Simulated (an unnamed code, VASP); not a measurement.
## SnTe3As: VASP beside the unnamed code

```xyz
10
Lattice="7.2387 0.0000 0.0000 -3.6193 6.2689 0.0000 0.0000 0.0000 6.8238" Properties=species:S:1:pos:R:3 pbc="T T T"
Sn    3.6193    2.0896    1.7060
Sn    0.0000    4.1793    5.1179
Te    1.9394    1.1197    5.1179
Te    1.6799    5.1491    1.7060
Te    5.2992    1.1197    5.1179
Te   -1.6799    5.1491    1.7060
Te    3.6193    4.0294    5.1179
Te    0.0000    2.2395    1.7060
As    0.0000    0.0000    3.4119
As    0.0000    0.0000    0.0000
```

Change from the starting cell: species swapped into the TlVCl3 type (P6_3/mmc, No. 194).

Alike in both runs: task relaxation of cell and atoms; functional PBE; k mesh 6 × 6 × 6; occupations gaussian, width 0.1 eV; no spin polarisation.

|  | VASP | unnamed code |
| --- | --- | --- |
| version | VASP 6.6.1 | unnamed code |
| potentials or method | VASP PAW PBE potentials, release 64 (Sn_d, Te, As) | scalar-relativistic, plane waves, PAW |
| plane-wave cutoff (eV) | 600 | 420 |
| valence electrons in the cell | 74 | 154 |

```tsv
	VASP	unnamed code	unnamed code less VASP
gap on the k mesh at the Fermi level, each at its own relaxed structure (eV)	none	none	-
relaxed volume (Å³/atom)	30.59	30.58	-0.009
relaxed length of the cell vector where the two differ most in proportion (Å)	6.636	6.634	-0.0021
```

A gap of «none» marks a metal or a gap that the smearing closes. VASP's potentials hold 74 valence electrons a cell and the unnamed code's 154, so a difference there can come from the potentials and not from the codes.

Spin-orbit coupling is off throughout.

Run times:

|  | VASP | unnamed code |
| --- | --- | --- |
| wall time | not given | 210 s |
| run on | 1 core | 1 thread |
| processor | virtual AMD Turin | Intel Xeon at 2.7 GHz |
| launch command | `mpirun -np 1 vasp_std > vasp.out` | `dft run input.yaml --threads 1 --pin off --max-ram 2560MiB --backend cpu --events-out ev --progress --plain --runs-dir out` |

Each run was timed once on a shared host, so it is rough. The unnamed code's time covers its whole relaxation, of 4 steps. The unnamed code was a development build. These times show the scale of the cost.
